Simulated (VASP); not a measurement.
# FeCo (Pm-3m) in VASP: single point with PBE

Aim: the single point of FeCo with PBE.

Everything below comes from runs of VASP 6.6.1. Logs are shortened: lines on timing, memory, paths and dates and some standing lists are left out, and cuts for length are marked.

## Step 1: The cell of the first run

Symmetry: Pm-3m, No. 221, cubic system. The conventional cell has a = 2.857 Å, b = 2.857 Å, c = 2.857 Å, α = 90.00°, β = 90.00°, γ = 90.00°. Fe (site symmetry m-3m) has 8 Co at 2.47 Å and 6 Fe at 2.86 Å within 3.3 Å. Co (site symmetry m-3m) has 8 Fe at 2.47 Å and 6 Co at 2.86 Å within 3.3 Å.

## Step 2: Single point, PBE, non-collinear spin, typed start, spin-orbit coupling

Contents of INCAR:

```
ALGO = Normal
EDIFF = 1E-6
ENCUT = 600
GGA = PE
GGA_COMPAT = F
ISIF = 2
ISMEAR = 0
ISYM = -1
KPAR = 4
LASPH = T
LCHARG = T
LMAXMIX = 4
LORBIT = 11
LORBMOM = T
LREAL = F
LSORBIT = T
LVHAR = T
LWAVE = F
MAGMOM = 0 0 2.98 0 0 1.99
NBANDS = 29
NELM = 200
PREC = Accurate
SIGMA = 0.05
```

Contents of KPOINTS:

```
k-points
0
Gamma
  8 8 8
```

Contents of POSCAR:

```
FeCo
1.0
    2.8569993142      0.0000000000      0.0000000000
    0.0000000000      2.8569993142      0.0000000000
    0.0000000000      0.0000000000      2.8569993142
Fe Co
1 1
Direct
    0.5000000000      0.5000000000      0.5000000000
    0.0000000000      0.0000000000      0.0000000000
```

Potentials or basis: VASP PAW PBE potentials, release 64 (Fe, Co).

Launch:

```bash
$ cat potpaw_PBE.64/Fe/POTCAR potpaw_PBE.64/Co/POTCAR > POTCAR
$ mpirun -np 4 vasp_ncl > vasp.out
```

OUTCAR:

```text
EDIFF = 1E-6
   ENCUT = 600
   GGA = PE
   ISIF = 2
   ISMEAR = 0
   ISYM = -1
   LASPH = T
   LORBIT = 11
   LREAL = F
   LSORBIT = T
   NELM = 200
   PREC = Accurate

 ion  position               nearest neighbor table
   1  0.500  0.500  0.500-   2 2.47   2 2.47   2 2.47   2 2.47   2 2.47   2 2.47   2 2.47   2 2.47

   2  0.000  0.000  0.000-   1 2.47   1 2.47   1 2.47   1 2.47   1 2.47   1 2.47   1 2.47   1 2.47

IMPORTANT INFORMATION: All symmetrisations will be switched off!
NOSYMM: (Re-)initialisation of all symmetry stuff for point group C_1.

----------------------------------------------------------------------------------------

                                     Primitive cell

  volume of cell :      23.3201

  direct lattice vectors                    reciprocal lattice vectors
     2.856999314  0.000000000  0.000000000     0.350017585  0.000000000  0.000000000
     0.000000000  2.856999314  0.000000000     0.000000000  0.350017585  0.000000000
     0.000000000  0.000000000  2.856999314     0.000000000  0.000000000  0.350017585

  length of vectors
     2.856999314  2.856999314  2.856999314     0.350017585  0.350017585  0.350017585

  position of ions in fractional coordinates (direct lattice)
     0.500000000  0.500000000  0.500000000
     0.000000000  0.000000000  0.000000000

  ion indices of the primitive-cell ions
   primitive index   ion index
                 1           1
                 2           2

----------------------------------------------------------------------------------------

 KPOINTS: k-points

Automatic generation of k-mesh.
 Grid dimensions read from file:
 generate k-points for:    8    8    8

 Generating k-lattice:

  Cartesian coordinates                     Fractional coordinates (reciprocal lattice)
     0.043752198  0.000000000  0.000000000     0.125000000  0.000000000  0.000000000
     0.000000000  0.043752198  0.000000000     0.000000000  0.125000000  0.000000000
     0.000000000  0.000000000  0.043752198     0.000000000  0.000000000  0.125000000

  Length of vectors
     0.043752198  0.043752198  0.043752198

  Shift w.r.t. Gamma in fractional coordinates (k-lattice)
     0.000000000  0.000000000  0.000000000

 Subroutine IBZKPT returns following result:
 ===========================================

 Found    512 irreducible k-points:
[... 895 lines left out ...]
      1.42850      1.42850      1.42850         0.000004      0.000089     -0.000385
      0.00000      0.00000      0.00000        -0.000004     -0.000089      0.000385
 -----------------------------------------------------------------------------------
    total drift:                               -0.001454     -0.001582      0.000284

  FREE ENERGIE OF THE ION-ELECTRON SYSTEM (eV)
  ---------------------------------------------------
  free  energy   TOTEN  =       -15.4137825766 eV

  energy  without entropy=      -15.4120614340  energy(sigma->0) =      -15.41292201

 orbital moment (x)

 # of ion     p       d       tot
 ----------------------------------------
  1        -0.000  -0.000  -0.000
  2        -0.000  -0.000  -0.000
 ----------------------------------------
           -0.000  -0.000  -0.000

 orbital moment (y)

 # of ion     p       d       tot
 ----------------------------------------
  1        -0.000  -0.000  -0.000
  2        -0.000  -0.000  -0.000
 ----------------------------------------
           -0.000  -0.000  -0.000

 orbital moment (z)

 # of ion     p       d       tot
 ----------------------------------------
  1         0.000   0.060   0.060
  2         0.000   0.073   0.073
 ----------------------------------------
            0.001   0.133   0.134

 Spin-Orbit-Coupling matrix elements

 Ion:    1  E_soc:     -0.0113406
 l=   1
     0.0000000    -0.0003096    -0.0003072
    -0.0003096     0.0000000    -0.0003097
    -0.0003072    -0.0003097     0.0000000
 l=   2
     0.0000000    -0.0002825     0.0000000    -0.0002825    -0.0010182
    -0.0002825     0.0000000    -0.0010424    -0.0003766    -0.0003494
     0.0000000    -0.0010424     0.0000000    -0.0010425     0.0000000
    -0.0002825    -0.0003766    -0.0010425     0.0000000    -0.0003495
    -0.0010182    -0.0003494     0.0000000    -0.0003495     0.0000000
 l=   3
     0.0000000     0.0000000     0.0000000     0.0000000     0.0000000     0.0000000     0.0000000
     0.0000000     0.0000000     0.0000000     0.0000000     0.0000000     0.0000000     0.0000000
     0.0000000     0.0000000     0.0000000     0.0000000     0.0000000     0.0000000     0.0000000
     0.0000000     0.0000000     0.0000000     0.0000000     0.0000000     0.0000000     0.0000000
     0.0000000     0.0000000     0.0000000     0.0000000     0.0000000     0.0000000     0.0000000
     0.0000000     0.0000000     0.0000000     0.0000000     0.0000000     0.0000000     0.0000000
     0.0000000     0.0000000     0.0000000     0.0000000     0.0000000     0.0000000     0.0000000

 Ion:    2  E_soc:     -0.0148882
 l=   1
     0.0000000    -0.0003354    -0.0003232
    -0.0003354     0.0000000    -0.0003354
    -0.0003232    -0.0003354     0.0000000
 l=   2
     0.0000000    -0.0002725     0.0000000    -0.0002724    -0.0018022
    -0.0002725     0.0000000    -0.0013778    -0.0004269    -0.0004605
     0.0000000    -0.0013778     0.0000000    -0.0013776     0.0000000
    -0.0002724    -0.0004269    -0.0013776     0.0000000    -0.0004603
    -0.0018022    -0.0004605     0.0000000    -0.0004603     0.0000000
 l=   3
     0.0000000     0.0000000     0.0000000     0.0000000     0.0000000     0.0000000     0.0000000
     0.0000000     0.0000000     0.0000000     0.0000000     0.0000000     0.0000000     0.0000000
     0.0000000     0.0000000     0.0000000     0.0000000     0.0000000     0.0000000     0.0000000
     0.0000000     0.0000000     0.0000000     0.0000000     0.0000000     0.0000000     0.0000000
     0.0000000     0.0000000     0.0000000     0.0000000     0.0000000     0.0000000     0.0000000
     0.0000000     0.0000000     0.0000000     0.0000000     0.0000000     0.0000000     0.0000000
     0.0000000     0.0000000     0.0000000     0.0000000     0.0000000     0.0000000     0.0000000

 total charge

# of ion       s       p       d       tot
------------------------------------------
    1        0.470   0.522   6.129   7.122
    2        0.478   0.505   7.228   8.211
--------------------------------------------------
tot          0.948   1.028  13.357  15.333

 magnetization (x)

# of ion       s       p       d       tot
------------------------------------------
    1       -0.000   0.000  -0.000  -0.000
    2        0.000   0.000  -0.000  -0.000
--------------------------------------------------
tot          0.000   0.000  -0.001  -0.001

 magnetization (y)

# of ion       s       p       d       tot
------------------------------------------
    1       -0.000   0.000  -0.000  -0.000
    2        0.000   0.000  -0.000  -0.000
--------------------------------------------------
tot          0.000   0.000  -0.000  -0.000

 magnetization (z)

# of ion       s       p       d       tot
------------------------------------------
    1        0.005  -0.035   2.876   2.846
    2       -0.010  -0.044   1.852   1.798
--------------------------------------------------
tot         -0.005  -0.079   4.728   4.644
```

OSZICAR:

```text
N       E                     dE             d eps       ncg     rms          rms(c)
DAV:   1     0.123742895902E+03    0.12374E+03   -0.77665E+03 29848   0.169E+03
DAV:   2    -0.946526168031E+01   -0.13321E+03   -0.12423E+03 29701   0.323E+02
DAV:   3    -0.171079500763E+02   -0.76427E+01   -0.70616E+01 31853   0.107E+02
[... 12 lines left out ...]
DAV:  69    -0.154137833573E+02   -0.40913E-06   -0.16900E-05 30652   0.410E-02    0.168E-03
DAV:  70    -0.154137830116E+02    0.34573E-06   -0.15183E-05 30687   0.354E-02    0.144E-03
DAV:  71    -0.154137892291E+02   -0.62175E-05   -0.62763E-05 31272   0.764E-02    0.477E-03
DAV:  72    -0.154137833388E+02    0.58903E-05   -0.49399E-05 31017   0.627E-02    0.194E-03
DAV:  73    -0.154137825960E+02    0.74283E-06   -0.11279E-05 31087   0.329E-02    0.983E-04
DAV:  74    -0.154137825766E+02    0.19388E-07   -0.73178E-06 30537   0.275E-02
   1 F= -.15413783E+02 E0= -.15412922E+02  d E =-.172114E-02  mag=    -0.0006    -0.0004     4.6328
```

stdout:

```text
POSCAR found type information on POSCAR FeCo
 POSCAR found :  2 types and       2 ions
 scaLAPACK will be used
 LDA part: xc-table for (Slater+PW92), standard interpolation
 POSCAR, INCAR and KPOINTS ok, starting setup
 FFT: planning ... GRIDC
 FFT: planning ... GRID_SOFT
 FFT: planning ... GRID
 WAVECAR not read
 entering main loop
```

Run time: 7.1 min. Hardware: 4 MPI ranks of Intel Xeon Platinum 8488C (Sapphire Rapids), shared host; peak memory 0.71 GiB.

What came out:

```
Free energy                                           : -15.4138 eV
Pressure                                              : -2.2 GPa
Net moment                                            : 4.63 μB per cell
Valence electrons inside the program's atomic spheres : Fe 7.12; Co 8.21
```

Moments on the atoms (μB; x, y, z):
```
Fe  0.00 0.00 2.85
Co  0.00 0.00 1.80
```
